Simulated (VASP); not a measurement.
# HCl4 (Pm-3m) in VASP: a series of runs

HCl4 is run at these levels: PBE+D3(BJ); tasks: relaxation of cell and atoms, single point.

Program: VASP 6.6.1. These are calculated values, not measurements. Logs are shortened: lines on timing, memory, paths and dates and some standing lists are left out, and cuts for length are marked.

**1. The cell of the first run**

Symmetry: Pm-3m, No. 221, cubic system. Conventional cell: a = 4.382 Å, b = 4.382 Å, c = 4.382 Å, α = 90.00°, β = 90.00°, γ = 90.00°. H (site symmetry m-3m) has 6 Cl at 2.19 Å within 2.9 Å. Cl (site symmetry 4/mmm) has 2 H at 2.19 Å within 2.9 Å. Cl (site symmetry m-3m) has 12 Cl at 3.10 Å and 8 H at 3.80 Å within 4.1 Å.

The cell was generated, and may not be a known phase.

**2. Relaxation of cell and atoms, PBE+D3(BJ)**

INCAR reads:

```
SYSTEM = HCl4
ALGO = Normal
EDIFF = 1E-7
EDIFFG = -0.01
ENCUT = 500
GGA = PE
GGA_COMPAT = .False.
IBRION = 2
ISIF = 3
ISMEAR = 0
IVDW = 12
LASPH = .True.
LCHARG = .False.
LREAL = .False.
LWAVE = .False.
NELM = 120
NELMIN = 4
NSW = 100
PREC = Accurate
SIGMA = 0.1
```

KPOINTS reads:

```
k-points
0
Gamma
  8 8 8
  0 0 0
```

POSCAR reads:

```
HCl4
1.0
    4.3823367639      0.0000000000      0.0000000000
    0.0000000000      4.3823367639      0.0000000000
    0.0000000000      0.0000000000      4.3823367639
H Cl
1 4
Direct
    0.5000000000      0.5000000000      0.5000000000
    0.0000000000      0.5000000000      0.5000000000
    0.5000000000      0.0000000000      0.5000000000
    0.5000000000      0.5000000000      0.0000000000
    0.0000000000      0.0000000000      0.0000000000
```

Potentials or basis: VASP PAW PBE potentials, release 64 (H, Cl).

Launch:

```console
$ cat potpaw_PBE.64/H/POTCAR potpaw_PBE.64/Cl/POTCAR > POTCAR
$ mpirun -np 1 vasp_std > vasp.out
```

OUTCAR:

```text
SYSTEM = HCl4
   EDIFF = 1E-7
   EDIFFG = -0.01
   ENCUT = 500
   GGA = PE
   IBRION = 2
   ISIF = 3
   ISMEAR = 0
   IVDW = 12
   LASPH = .True.
   LREAL = .False.
   NELM = 120
   NELMIN = 4
   NSW = 100
   PREC = Accurate
 IVDW          = 12

 ion  position               nearest neighbor table
   1  0.500  0.500  0.500-
   2  0.000  0.500  0.500-
   3  0.500  0.000  0.500-
   4  0.500  0.500  0.000-
   5  0.000  0.000  0.000-

  LATTYP: Found a simple cubic cell.
 ALAT       =     4.3823367639

  Lattice vectors:

 A1 = (   4.3823367639,   0.0000000000,   0.0000000000)
 A2 = (   0.0000000000,   4.3823367639,   0.0000000000)
 A3 = (   0.0000000000,   0.0000000000,   4.3823367639)

Analysis of symmetry for initial positions (statically):
=====================================================================
 Subroutine PRICEL returns:
 Original cell was already a primitive cell.

 Routine SETGRP: Setting up the symmetry group for a
 simple cubic supercell.

 Subroutine GETGRP returns: Found 48 space group operations
 (whereof 48 operations were pure point group operations)
 out of a pool of 48 trial point group operations.

The static configuration has the point symmetry O_h .

Analysis of symmetry for dynamics (positions and initial velocities):
=====================================================================
 Subroutine PRICEL returns:
 Original cell was already a primitive cell.

 Routine SETGRP: Setting up the symmetry group for a
 simple cubic supercell.

 Subroutine GETGRP returns: Found 48 space group operations
 (whereof 48 operations were pure point group operations)
 out of a pool of 48 trial point group operations.

The dynamic configuration has the point symmetry O_h .

 Subroutine INISYM returns: Found 48 space group operations
 (whereof 48 operations are pure point group operations),
 and found     1 'primitive' translations

----------------------------------------------------------------------------------------

                                     Primitive cell

  volume of cell :      84.1622

  direct lattice vectors                    reciprocal lattice vectors
     4.382336764  0.000000000  0.000000000     0.228188762  0.000000000  0.000000000
     0.000000000  4.382336764  0.000000000     0.000000000  0.228188762  0.000000000
     0.000000000  0.000000000  4.382336764     0.000000000  0.000000000  0.228188762

  length of vectors
     4.382336764  4.382336764  4.382336764     0.228188762  0.228188762  0.228188762

  position of ions in fractional coordinates (direct lattice)
     0.500000000  0.500000000  0.500000000
     0.000000000  0.500000000  0.500000000
     0.500000000  0.000000000  0.500000000
     0.500000000  0.500000000  0.000000000
     0.000000000  0.000000000  0.000000000

  ion indices of the primitive-cell ions
   primitive index   ion index
                 1           1
                 2           2
                 3           3
                 4           4
                 5           5

----------------------------------------------------------------------------------------

 KPOINTS: k-points

Automatic generation of k-mesh.
 Grid dimensions read from file:
 generate k-points for:    8    8    8

 Generating k-lattice:

  Cartesian coordinates                     Fractional coordinates (reciprocal lattice)
     0.028523595  0.000000000  0.000000000     0.125000000  0.000000000  0.000000000
     0.000000000  0.028523595  0.000000000     0.000000000  0.125000000  0.000000000
     0.000000000  0.000000000  0.028523595     0.000000000  0.000000000  0.125000000

  Length of vectors
     0.028523595  0.028523595  0.028523595

  Shift w.r.t. Gamma in fractional coordinates (k-lattice)
     0.000000000  0.000000000  0.000000000

 Subroutine IBZKPT returns following result:
 ===========================================

 Found     35 irreducible k-points:

 Following reciprocal coordinates:
            Coordinates               Weight
  0.000000  0.000000  0.000000      1.000000
  0.125000  0.000000  0.000000      6.000000
  0.250000  0.000000  0.000000      6.000000
  0.375000  0.000000  0.000000      6.000000
  0.500000  0.000000  0.000000      3.000000
  0.125000  0.125000  0.000000     12.000000
[... 16 lines left out ...]
  0.375000  0.375000  0.125000     24.000000
  0.500000  0.375000  0.125000     24.000000
 [... further k-points ...]
   k-points           NKPTS =     35   k-points in BZ     NKDIM =     35   number of bands    NBANDS=     18
   number of dos      NEDOS =    301   number of ions     NIONS =      5
   total plane-waves  NPLWV =  32768
   dimension x,y,z NGX =    32 NGY =   32 NGZ =   32
   dimension x,y,z NGXF=    64 NGYF=   64 NGZF=   64
   ions per type =               1   4
   NGX,Y,Z   is equivalent  to a cutoff of  12.14, 12.14, 12.14 a.u.
   NGXF,Y,Z  is equivalent  to a cutoff of  24.28, 24.28, 24.28 a.u.
 SYSTEM =  HCl4
   PREC   = accura    normal or accurate (medium, high low for compatibility)
   ISTART =      0    job   : 0-new  1-cont  2-samecut
   ICHARG =      2    charge: 1-file 2-atom 10-const
   ISPIN  =      1    spin polarized calculation?
   LNONCOLLINEAR =      F non collinear calculations
   LSORBIT =      F    spin-orbit coupling
   LASPH  =      T    aspherical Exc in radial PAW
   ENCUT  =  500.0 eV  36.75 Ry    6.06 a.u.   7.99  7.99  7.99*2*pi/ulx,y,z
   NELM   =    120;   NELMIN=  4; NELMDL= -5     # of ELM steps
   EDIFF  = 0.1E-06   stopping-criterion for ELM
   LREAL  =      F    real-space projection
   EDIFFG = -.1E-01   stopping-criterion for IOM
   NSW    =    100    number of steps for IOM
   IBRION =      2    ionic relax: 0-MD 1-quasi-New 2-CG
   NFREE  =      1    steps in history (QN), initial steepest desc. (CG)
   ISIF   =      3    stress and relaxation
   ISYM   =      2    0-nonsym 1-usesym 2-fastsym
   POTIM  = 0.5000    time-step for ionic-motion
   TEBEG  =    0.0;   TEEND  =   0.0 temperature during run
   PSTRESS=    0.0 pullay stress
   NELECT =      29.0000    total number of electrons
   NUPDOWN=      -1.0000    fix difference up-down
   EMIN   =  10.00;   EMAX   =-10.00  energy-range for DOS
   EFERMI =   0.00;   METHOD = LEGACY
   ISMEAR =     0;   SIGMA  =   0.10  broadening in eV -4-tet -1-fermi 0-gaus
   EFERMI_NEDOS =   21; number of points for ismear=-14 and -15
   IALGO  =     38    algorithm
   IMIX   =      4    mixing-type and parameters
     AMIX     =   0.40;   BMIX     =  1.00
     AMIX_MAG =   1.60;   BMIX_MAG =  1.00
  volume/ion in A,a.u.               =      16.83       113.59
  Fermi-wavevector in a.u.,A,eV,Ry     =   1.147718  2.168872 17.922355  1.317256
  Thomas-Fermi vector in A             =   2.284396
   LORBIT       =      0    0 simple, 1 ext, 2 COOP (PROOUT), +10 PAW based schemes
   GGA     = PE    functional components
   LHFCALC =     F    Hartree Fock is set to
   AEXX    =    0.0000 exact exchange contribution
   IVDW    =    12    specifies the selected vdW correction
   LEPSILON=     F    determine dielectric tensor
   LRPA    =     F    only Hartree local field effects (RPA)
 conjugate gradient relaxation of ions
 non-spin polarized calculation
 Gauss-broadening in eV      SIGMA  =   0.10
  energy-cutoff  :      500.00
  volume of cell :       84.16
 maximum number of plane-waves:      2176
 NGX is ok and might be reduce to    32

--------------------------------------- Ionic step        1  -------------------------------------------

 number of electron      29.0000018 magnetization

 Free energy of the ion-electron system (eV)
  ---------------------------------------------------
  ext. energy  EPLUGINS =         0.00000000
  ---------------------------------------------------
  free energy    TOTEN  =        -6.55840420 eV

  energy without entropy =       -6.52841872  energy(sigma->0) =       -6.54341146

------------------------ aborting loop because EDIFF is reached ----------------------------------------

 Edisp (eV)   -1.03886

 E8    (eV) :    -0.3414

  FORCE on cell =-STRESS in cart. coord.  units (eV):
  Direction    XX          YY          ZZ          XY          YZ          ZX
  --------------------------------------------------------------------------------------
  -------------------------------------------------------------------------------------
  Total      -0.17938    -0.17938    -0.17938    -0.00000    -0.00000     0.00000
  in kB      -3.41490    -3.41490    -3.41490    -0.00000    -0.00000     0.00000
  external pressure =       -3.41 kB  Pullay stress =        0.00 kB

 VOLUME and BASIS-vectors are now :
 -----------------------------------------------------------------------------
  energy-cutoff  :      500.00
  volume of cell :       84.16
      direct lattice vectors                 reciprocal lattice vectors
     4.382336764  0.000000000  0.000000000     0.228188762  0.000000000  0.000000000
     0.000000000  4.382336764  0.000000000     0.000000000  0.228188762  0.000000000
     0.000000000  0.000000000  4.382336764     0.000000000  0.000000000  0.228188762
[... 44 lines left out ...]
 POSITION                                       TOTAL-FORCE (eV/Angst)
 -----------------------------------------------------------------------------------
      2.18738      2.18738      2.18738         0.000000     -0.000000      0.000000
     -0.00000      2.18738      2.18738         0.000000     -0.000000      0.000000
      2.18738     -0.00000      2.18738        -0.000000      0.000000      0.000000
      2.18738      2.18738      0.00000        -0.000000     -0.000000      0.000000
      0.00000      0.00000      0.00000         0.000000     -0.000000      0.000000
 -----------------------------------------------------------------------------------
    total drift:                                0.000000     -0.000000     -0.000000

  FREE ENERGIE OF THE ION-ELECTRON SYSTEM (eV)
  ---------------------------------------------------
  free  energy   TOTEN  =        -7.5978943301 eV

  energy  without entropy=       -7.5682689829  energy(sigma->0) =       -7.58308166

--------------------------------------- Ionic step        3  -------------------------------------------

 number of electron      29.0000020 magnetization

 Free energy of the ion-electron system (eV)
  ---------------------------------------------------
  ext. energy  EPLUGINS =         0.00000000
  ---------------------------------------------------
  free energy    TOTEN  =        -6.55157813 eV

  energy without entropy =       -6.52213311  energy(sigma->0) =       -6.53685562

 E-fermi :   2.3614     XC(G=0):  -9.8665

 val. band max:        2.3367224341   @ k =   0.5000   0.3750   0.3750
 cond. band min:       2.3760496175   @ k =   0.3750   0.0000   0.0000
 fundamental gap:      0.0393271834
 Fermi energy:         2.3613851415

 k-point     1 :       0.0000    0.0000    0.0000
  band No.  band energies     occupation
      1     -13.3271      2.00000
      2     -10.9200      2.00000
      3     -10.9128      2.00000
      4     -10.9128      2.00000
      5      -1.9624      2.00000
      6      -1.9624      2.00000
[... 10 lines left out ...]
     17       3.0476      0.00000
     18      10.3300      0.00000
[... 463 lines left out ...]
 k-point    24 :       0.5000    0.3750    0.1250
  band No.  band energies     occupation
      1     -11.9126      2.00000
      2     -11.7615      2.00000
      3     -11.3557      2.00000
      4     -11.2729      2.00000
      5      -3.2568      2.00000
      6      -1.3674      2.00000
[... 10 lines left out ...]
     17       6.1048      0.00000
     18      13.1156      0.00000

 [... further k-points ...]

------------------------ aborting loop because EDIFF is reached ----------------------------------------

 Edisp (eV)   -1.04640

 E8    (eV) :    -0.3438

  FORCE on cell =-STRESS in cart. coord.  units (eV):
  Direction    XX          YY          ZZ          XY          YZ          ZX
  --------------------------------------------------------------------------------------
  -------------------------------------------------------------------------------------
  Total      -0.00320    -0.00320    -0.00320     0.00000    -0.00000     0.00000
  in kB      -0.06146    -0.06146    -0.06146     0.00000    -0.00000     0.00000
  external pressure =       -0.06 kB  Pullay stress =        0.00 kB

 VOLUME and BASIS-vectors are now :
 -----------------------------------------------------------------------------
  energy-cutoff  :      500.00
  volume of cell :       83.51
      direct lattice vectors                 reciprocal lattice vectors
     4.370928585 -0.000000000  0.000000000     0.228784337  0.000000000  0.000000000
    -0.000000000  4.370928585  0.000000000     0.000000000  0.228784337  0.000000000
    -0.000000000 -0.000000000  4.370928585    -0.000000000 -0.000000000  0.228784337

 POSITION                                       TOTAL-FORCE (eV/Angst)
 -----------------------------------------------------------------------------------
      2.18546      2.18546      2.18546        -0.000000     -0.000000      0.000000
     -0.00000      2.18546      2.18546        -0.000000     -0.000000     -0.000000
      2.18546     -0.00000      2.18546        -0.000000      0.000000      0.000000
      2.18546      2.18546      0.00000         0.000000     -0.000000      0.000000
      0.00000      0.00000      0.00000        -0.000000     -0.000000      0.000000
 -----------------------------------------------------------------------------------
    total drift:                                0.000000     -0.000000     -0.000000

  FREE ENERGIE OF THE ION-ELECTRON SYSTEM (eV)
  ---------------------------------------------------
  free  energy   TOTEN  =        -7.5979817810 eV

  energy  without entropy=       -7.5685367593  energy(sigma->0) =       -7.58325927

 reached required accuracy - stopping structural energy minimisation
```

Run time: 90 s. Hardware: 1 thread of Intel Xeon (Emerald Rapids), shared host; peak memory 0.2 GiB.

Results:

```yaml
Free_energy: -7.5980 eV
Relaxed_volume: 16.70 Å³/atom
Relaxed_cell: a = 4.371 Å, b = 4.371 Å, c = 4.371 Å, α = 90.00°, β = 90.00°, γ = 90.00°
Space_group_after_relaxing_to_0.1_Å: Pm-3m (No. 221)
Energy_gained_by_relaxing: 0.1 meV/atom
Ionic_steps: 3
Pressure_after_relaxing: 0.0 GPa
Band_gap_on_the_k_mesh: zero (an odd number of electrons rules out a gap without spin polarisation)
Dispersion_energy_per_atom: -0.209 eV
```

The path:
| step | energy change (eV) | largest force (eV/Å) | pressure (GPa) | volume (Å³) |
| --- | --- | --- | --- | --- |
| 1 | 0.0000 | 0.0000 | -0.34 | 84.16 |
| 2 | -0.0006 | 0.0000 | -0.12 | 83.73 |
| 3 | -0.0007 | 0.0000 | -0.01 | 83.51 |

Final structure:
```cif
data_structure
_symmetry_space_group_name_H-M 'P 1'
_symmetry_Int_Tables_number 1
_cell_length_a 4.3709
_cell_length_b 4.3709
_cell_length_c 4.3709
_cell_angle_alpha 90.000
_cell_angle_beta 90.000
_cell_angle_gamma 90.000
_cell_volume 83.51
loop_
_atom_site_label
_atom_site_type_symbol
_atom_site_fract_x
_atom_site_fract_y
_atom_site_fract_z
_atom_site_occupancy
H1 H 0.50000 0.50000 0.50000 1
Cl1 Cl 0.00000 0.50000 0.50000 1
Cl2 Cl 0.50000 0.00000 0.50000 1
Cl3 Cl 0.50000 0.50000 0.00000 1
Cl4 Cl 0.00000 0.00000 0.00000 1
```

Caveat: an odd number of electrons without spin polarisation forces a metal; a magnetic or distorted state may lie lower.

(Part 1 of 2 ends here.)

The gap in the log of VASP goes by the Fermi energy; the results here count the filled bands.